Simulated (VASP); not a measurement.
# LaMnAl3 (R-3c) in VASP: single point with PBE

Aim: the single point of LaMnAl3 with PBE.

All numbers are computed with VASP 6.6.1; they aren't measurements. Logs are shortened: lines on timing, memory, paths and dates and some standing lists are left out, and cuts for length are marked.

### 1 The cell of the first run

Symmetry: R-3c, No. 167, trigonal system. The conventional cell has a = 6.036 Å, b = 6.036 Å, c = 14.583 Å, α = 90.00°, β = 90.00°, γ = 120.00°. Within 3.7 Å of La (site symmetry 32) lie 12 Al at 2.75 to 3.29 Å and 8 Mn at 3.65 to 3.69 Å. Within 2.8 Å of Al (site symmetry 2) lie 2 Mn at 2.14 Å and 1 La at 2.75 Å. Mn (site symmetry -3) has 6 Al at 2.14 Å within 2.8 Å.

### 2 Single point, PBE

POSCAR

```
LaMnAl3
1.0
    3.0179170000      1.7423930000      4.8608930000
   -3.0179170000      1.7423930000      4.8608930000
    0.0000000000     -3.4847860000      4.8608930000
La Al Mn
2 6 2
Direct
    0.2500000000      0.2500000000      0.2500000000
    0.7500000000      0.7500000000      0.7500000000
    0.7052000000      0.7948000000      0.2500000000
    0.2500000000      0.7052000000      0.7948000000
    0.7948000000      0.2500000000      0.7052000000
    0.2948000000      0.2052000000      0.7500000000
    0.7500000000      0.2948000000      0.2052000000
    0.2052000000      0.7500000000      0.2948000000
    0.0000000000      0.0000000000      0.0000000000
    0.5000000000      0.5000000000      0.5000000000
```

INCAR.step1

```
  ALGO = Normal
  EDIFF = 1E-6
  ENCUT = 400
  GGA = PE
  GGA_COMPAT = F
  ISIF = 2
  ISMEAR = -1
  LASPH = T
  LCHARG = T
  LMAXMIX = 6
  LORBIT = 11
  LREAL = F
  LWAVE = F
  NBANDS = 44
  NEDOS = 2001
  NELM = 200
  PREC = Accurate
  SIGMA = 0.0111
```

KPOINTS.step1

```
k-points
0
Gamma
  5 5 5
```

INCAR.step2

```
  ALGO = Normal
  EDIFF = 1E-6
  ENCUT = 400
  GGA = PE
  GGA_COMPAT = F
  ICHARG = 11
  ISIF = 2
  ISMEAR = -5
  LASPH = T
  LCHARG = F
  LMAXMIX = 6
  LORBIT = 10
  LREAL = F
  LWAVE = F
  NEDOS = 1001
  NELM = 200
  PREC = Accurate
  SIGMA = 0.0111
```

KPOINTS.step2

```
k-points
0
Gamma
  8 8 8
```

Potentials or basis: VASP PAW PBE potentials, release 64 (La, Al, Mn_pv).

On the command line:

```console
$ cat potpaw_PBE.64/La/POTCAR potpaw_PBE.64/Al/POTCAR potpaw_PBE.64/Mn_pv/POTCAR > POTCAR
$ cp INCAR.step1 INCAR
$ cp KPOINTS.step1 KPOINTS
$ mpirun -np 1 vasp_std > vasp.out
$ cp INCAR.step2 INCAR
$ cp KPOINTS.step2 KPOINTS
$ mpirun -np 1 vasp_std > vasp.out
```

OUTCAR:

```text
EDIFF = 1E-6
   ENCUT = 400
   GGA = PE
   ICHARG = 11
   ISIF = 2
   ISMEAR = -5
   LASPH = T
   LORBIT = 10
   LREAL = F
   NELM = 200
   PREC = Accurate

 ion  position               nearest neighbor table
   1  0.250  0.250  0.250-   4 2.75   5 2.75   3 2.75   6 3.00   6 3.00   7 3.00   8 3.00   8 3.00
                             7 3.00   5 3.29   4 3.29   3 3.29
   2  0.750  0.750  0.750-   7 2.75   8 2.75   6 2.75   3 3.00   3 3.00   5 3.00   4 3.00   5 3.00
                             4 3.00   8 3.29   7 3.29   6 3.29
   3  0.705  0.795  0.250-   9 2.14  10 2.14   1 2.75   2 3.00   2 3.00   7 3.00   8 3.00   7 3.00
                             8 3.00   4 3.05   5 3.05   4 3.05   5 3.05   1 3.29
   4  0.250  0.705  0.795-  10 2.14   9 2.14   1 2.75   8 3.00   8 3.00   2 3.00   6 3.00   6 3.00
                             2 3.00   3 3.05   3 3.05   5 3.05   5 3.05   1 3.29
   5  0.795  0.250  0.705-   9 2.14  10 2.14   1 2.75   7 3.00   7 3.00   2 3.00   6 3.00   2 3.00
                             6 3.00   3 3.05   3 3.05   4 3.05   4 3.05   1 3.29
   6  0.295  0.205  0.750-   9 2.14  10 2.14   2 2.75   1 3.00   1 3.00   5 3.00   4 3.00   4 3.00
                             5 3.00   8 3.05   7 3.05   8 3.05   7 3.05   2 3.29
   7  0.750  0.295  0.205-  10 2.14   9 2.14   2 2.75   5 3.00   5 3.00   3 3.00   1 3.00   1 3.00
                             3 3.00   6 3.05   6 3.05   8 3.05   8 3.05   2 3.29
   8  0.205  0.750  0.295-   9 2.14  10 2.14   2 2.75   4 3.00   4 3.00   1 3.00   3 3.00   1 3.00
                             3 3.00   6 3.05   6 3.05   7 3.05   7 3.05   2 3.29
   9  0.000  0.000  0.000-   3 2.14   6 2.14   5 2.14   8 2.14   7 2.14   4 2.14
  10  0.500  0.500  0.500-   3 2.14   6 2.14   4 2.14   7 2.14   5 2.14   8 2.14

  LATTYP: Found a trigonal (rhomboedric) cell.
 ALAT       =     5.9809729261
 COS(alpha) =     0.4907853314

  Lattice vectors:

 A1 = (   3.0179170000,   1.7423930000,   4.8608930000)
 A2 = (  -3.0179170000,   1.7423930000,   4.8608930000)
 A3 = (   0.0000000000,  -3.4847860000,   4.8608930000)

Analysis of symmetry for initial positions (statically):
=====================================================================
 Subroutine PRICEL returns:
 Original cell was already a primitive cell.

 Routine SETGRP: Setting up the symmetry group for a
 trigonal (rhombohedral) supercell.

 Subroutine GETGRP returns: Found 12 space group operations
 (whereof  6 operations were pure point group operations)
 out of a pool of 12 trial point group operations.

The static configuration has the point symmetry S_6 .
 The point group associated with its full space group is D_3d.

Analysis of symmetry for dynamics (positions and initial velocities):
=====================================================================
 Subroutine PRICEL returns:
 Original cell was already a primitive cell.

 Routine SETGRP: Setting up the symmetry group for a
 trigonal (rhombohedral) supercell.

 Subroutine GETGRP returns: Found 12 space group operations
 (whereof  6 operations were pure point group operations)
 out of a pool of 12 trial point group operations.

The dynamic configuration has the point symmetry S_6 .
 The point group associated with its full space group is D_3d.

 Subroutine INISYM returns: Found 12 space group operations
 (whereof  6 operations are pure point group operations),
 and found     1 'primitive' translations

----------------------------------------------------------------------------------------

                                     Primitive cell

  volume of cell :     153.3630

  direct lattice vectors                    reciprocal lattice vectors
     3.017917000  1.742393000  4.860893000     0.165677187  0.095653889  0.068574505
    -3.017917000  1.742393000  4.860893000    -0.165677187  0.095653889  0.068574505
     0.000000000 -3.484786000  4.860893000     0.000000000 -0.191307778  0.068574505

  length of vectors
     5.980972926  5.980972926  5.980971010     0.203226621  0.203226621  0.203226791

  position of ions in fractional coordinates (direct lattice)
     0.250000000  0.250000000  0.250000000
     0.750000000  0.750000000  0.750000000
     0.705200000  0.794800000  0.250000000
     0.250000000  0.705200000  0.794800000
     0.794800000  0.250000000  0.705200000
     0.294800000  0.205200000  0.750000000
     0.750000000  0.294800000  0.205200000
     0.205200000  0.750000000  0.294800000
     0.000000000  0.000000000  0.000000000
     0.500000000  0.500000000  0.500000000

  ion indices of the primitive-cell ions
   primitive index   ion index
                 1           1
                 2           2
                 3           3
                 4           4
                 5           5
                 6           6
                 7           7
                 8           8
                 9           9
                10          10

----------------------------------------------------------------------------------------

 KPOINTS: k-points

Automatic generation of k-mesh.
 Grid dimensions read from file:
 generate k-points for:    8    8    8

 Generating k-lattice:

  Cartesian coordinates                     Fractional coordinates (reciprocal lattice)
     0.020709648  0.011956736  0.008571813     0.125000000  0.000000000  0.000000000
    -0.020709648  0.011956736  0.008571813     0.000000000  0.125000000  0.000000000
     0.000000000 -0.023913472  0.008571813     0.000000000  0.000000000  0.125000000

  Length of vectors
     0.025403328  0.025403328  0.025403349

  Shift w.r.t. Gamma in fractional coordinates (k-lattice)
     0.000000000  0.000000000  0.000000000

 TETIRR: Found    256 inequivalent tetrahedra from     3072

 Subroutine IBZKPT returns following result:
 ===========================================

 Found     65 irreducible k-points:

 Following reciprocal coordinates:
            Coordinates               Weight
  0.000000  0.000000  0.000000      1.000000
  0.125000 -0.000000  0.000000      6.000000
  0.250000 -0.000000  0.000000      6.000000
  0.375000 -0.000000  0.000000      6.000000
  0.500000 -0.000000  0.000000      3.000000
  0.125000  0.125000  0.000000      6.000000
[... 16 lines left out ...]
  0.250000  0.125000  0.125000      6.000000
  0.375000  0.125000  0.125000      6.000000
 [... further k-points ...]
   k-points           NKPTS =     65   k-points in BZ     NKDIM =     65   number of bands    NBANDS=     39
   number of dos      NEDOS =   1001   number of ions     NIONS =     10
   total plane-waves  NPLWV =  64000
   dimension x,y,z NGX =    40 NGY =   40 NGZ =   40
   dimension x,y,z NGXF=    80 NGYF=   80 NGZF=   80
   ions per type =               2   6   2
   NGX,Y,Z   is equivalent  to a cutoff of  11.12, 11.12, 11.12 a.u.
   NGXF,Y,Z  is equivalent  to a cutoff of  22.24, 22.24, 22.24 a.u.
 SYSTEM =  unknown system
   PREC   = accura    normal or accurate (medium, high low for compatibility)
   ISTART =      0    job   : 0-new  1-cont  2-samecut
   ICHARG =     11    charge: 1-file 2-atom 10-const
   ISPIN  =      1    spin polarized calculation?
   LNONCOLLINEAR =      F non collinear calculations
   LSORBIT =      F    spin-orbit coupling
   LASPH  =      T    aspherical Exc in radial PAW
   ENCUT  =  400.0 eV  29.40 Ry    5.42 a.u.   9.75  9.75  9.75*2*pi/ulx,y,z
   NELM   =    200;   NELMIN=  2; NELMDL=  0     # of ELM steps
   EDIFF  = 0.1E-05   stopping-criterion for ELM
   LREAL  =      F    real-space projection
   EDIFFG = 0.1E-04   stopping-criterion for IOM
   NSW    =      0    number of steps for IOM
   IBRION =     -1    ionic relax: 0-MD 1-quasi-New 2-CG
   NFREE  =      0    steps in history (QN), initial steepest desc. (CG)
   ISIF   =      2    stress and relaxation
   ISYM   =      2    0-nonsym 1-usesym 2-fastsym
   POTIM  = 0.5000    time-step for ionic-motion
   TEBEG  =    0.0;   TEEND  =   0.0 temperature during run
   PSTRESS=    0.0 pullay stress
   NELECT =      66.0000    total number of electrons
   NUPDOWN=      -1.0000    fix difference up-down
   EMIN   =  10.00;   EMAX   =-10.00  energy-range for DOS
   EFERMI =   0.00;   METHOD = LEGACY
   ISMEAR =    -5;   SIGMA  =   0.01  broadening in eV -4-tet -1-fermi 0-gaus
   EFERMI_NEDOS =   21; number of points for ismear=-14 and -15
   IALGO  =     38    algorithm
   IMIX   =      4    mixing-type and parameters
     AMIX     =   0.40;   BMIX     =  1.00
     AMIX_MAG =   1.60;   BMIX_MAG =  1.00
  volume/ion in A,a.u.               =      15.34       103.49
  Fermi-wavevector in a.u.,A,eV,Ry     =   1.235993  2.335688 20.785320  1.527678
  Thomas-Fermi vector in A             =   2.370619
   LORBIT       =     10    0 simple, 1 ext, 2 COOP (PROOUT), +10 PAW based schemes
   GGA     = PE    functional components
   LHFCALC =     F    Hartree Fock is set to
   AEXX    =    0.0000 exact exchange contribution
   IVDW    =     0    specifies the selected vdW correction
   LEPSILON=     F    determine dielectric tensor
   LRPA    =     F    only Hartree local field effects (RPA)
 non-spin polarized calculation
 Fermi weights with tetrahedron method with Bloechl corrections
  energy-cutoff  :      400.00
  volume of cell :      153.36
 maximum number of plane-waves:      2800

 number of electron      65.9999987 magnetization

 Free energy of the ion-electron system (eV)
  ---------------------------------------------------
  ext. energy  EPLUGINS =         0.00000000
  ---------------------------------------------------
  free energy    TOTEN  =       -48.35383512 eV

  energy without entropy =      -48.35383512  energy(sigma->0) =      -48.35383512

 E-fermi :  10.1372     XC(G=0): -11.3758

 val. band max:       10.2671390545   @ k =   0.3750   0.3750   0.3750
 cond. band min:      10.0344763289   @ k =  -0.1250   0.5000   0.1250
 fundamental gap:     -0.2326627256
 Fermi energy:        10.1372422906

 k-point     1 :       0.0000    0.0000    0.0000
  band No.  band energies     occupation
      1     -36.7418      2.00000
      2     -36.7418      2.00000
      3     -36.7361      2.00000
      4     -36.7361      2.00000
      5     -36.7198      2.00000
      6     -36.7144      2.00000
[... 31 lines left out ...]
     38      12.2661      0.00000
     39      12.2720      0.00000

 k-point     2 :       0.1250   -0.0000    0.0000
  band No.  band energies     occupation
      1     -36.7419      2.00000
      2     -36.7418      2.00000
      3     -36.7365      2.00000
      4     -36.7364      2.00000
      5     -36.7197      2.00000
      6     -36.7146      2.00000
[... 913 lines left out ...]
     38      12.1311      0.00000
     39      12.2319      0.00000

 k-point    24 :       0.3750    0.1250    0.1250
  band No.  band energies     occupation
      1     -36.7414      2.00000
      2     -36.7403      2.00000
      3     -36.7381      2.00000
      4     -36.7372      2.00000
      5     -36.7187      2.00000
      6     -36.7157      2.00000
[... 31 lines left out ...]
     38      12.1486      0.00000
     39      12.3478      0.00000

 [... further k-points ...]

------------------------ aborting loop because EDIFF is reached ----------------------------------------

  FORCE on cell =-STRESS in cart. coord.  units (eV):
  Direction    XX          YY          ZZ          XY          YZ          ZX
  --------------------------------------------------------------------------------------
  -------------------------------------------------------------------------------------
  Total       35.4136038     35.4135147     32.1939513      0.0000000      0.0000000     -0.0000000
  in kB      369.9644430    369.9635120    336.3288670      0.0000000      0.0000000     -0.0000000
  external PRESSURE =     358.7522740 kB  Pullay stress =       0.0000000 kB

 VOLUME and BASIS-vectors are now :
 -----------------------------------------------------------------------------
  energy-cutoff  :      400.00
  volume of cell :      153.36
      direct lattice vectors                 reciprocal lattice vectors
     3.017917000  1.742393000  4.860893000     0.165677187  0.095653889  0.068574505
    -3.017917000  1.742393000  4.860893000    -0.165677187  0.095653889  0.068574505
     0.000000000 -3.484786000  4.860893000     0.000000000 -0.191307778  0.068574505

 POSITION                                       TOTAL-FORCE (eV/Angst)
 -----------------------------------------------------------------------------------
      0.00000      0.00000      3.64567        -0.000000     -0.000000      0.000000
      0.00000      0.00000     10.93701        -0.000000      0.000000      0.000000
     -0.27041      1.74239      8.50656         1.593734      0.000000     -0.000000
     -1.37376     -1.10537      8.50656        -0.796867      1.380213      0.000000
      1.64416     -0.63702      8.50656        -0.796867     -1.380213      0.000000
      0.27041     -1.74239      6.07612        -1.593734     -0.000000     -0.000000
      1.37376      1.10537      6.07612         0.796867     -1.380213      0.000000
     -1.64416      0.63702      6.07612         0.796867      1.380213      0.000000
      0.00000      0.00000      0.00000        -0.000000     -0.000000      0.000000
      0.00000      0.00000      7.29134        -0.000000      0.000000      0.000000
 -----------------------------------------------------------------------------------
    total drift:                                0.000000      0.000000      0.000000

  FREE ENERGIE OF THE ION-ELECTRON SYSTEM (eV)
  ---------------------------------------------------
  free  energy   TOTEN  =       -48.3538351188 eV

  energy  without entropy=      -48.3538351188  energy(sigma->0) =      -48.35383512

 total charge

# of ion       s       p       d       f       tot
--------------------------------------------------
    1        2.025   5.614   1.092   0.188   8.919
    2        2.025   5.614   1.092   0.188   8.919
    3        0.494   0.453   0.000   0.000   0.947
    4        0.494   0.453   0.000   0.000   0.947
    5        0.494   0.453   0.000   0.000   0.947
    6        0.494   0.453   0.000   0.000   0.947
    7        0.494   0.453   0.000   0.000   0.947
    8        0.494   0.453   0.000   0.000   0.947
    9        0.434   6.463   5.682   0.000  12.580
   10        0.434   6.463   5.682   0.000  12.580
--------------------------------------------------
tot          7.886  26.872  13.547   0.376  48.681
```

Wall time 6.3 min (1 thread of Intel Xeon (Emerald Rapids), shared host); peak memory 0.41 GiB.

What came out:

```
Valence electrons inside the program's atomic spheres : La 8.92; Al 0.95; Mn 12.58
```

Levels at points of the mesh, in eV from the Fermi level:
```csv
k point,band 31,band 32,band 33,band 34,band 35,band 36
"(0.00, 0.00, 0.00)",-0.96,-0.80,-0.03,-0.03,1.90,2.10
"(0.50, 0.00, 0.00)",-0.88,-0.88,0.48,0.48,0.49,0.49
"(0.50, 0.50, 0.00)",-1.18,-0.92,0.51,0.78,1.68,1.82
"(0.50, 0.50, 0.50)",-0.86,-0.86,0.47,0.47,0.47,0.47
```

Caveat: spin-orbit coupling is left out, which moves the levels of the heavy elements; the run has no spin polarisation.
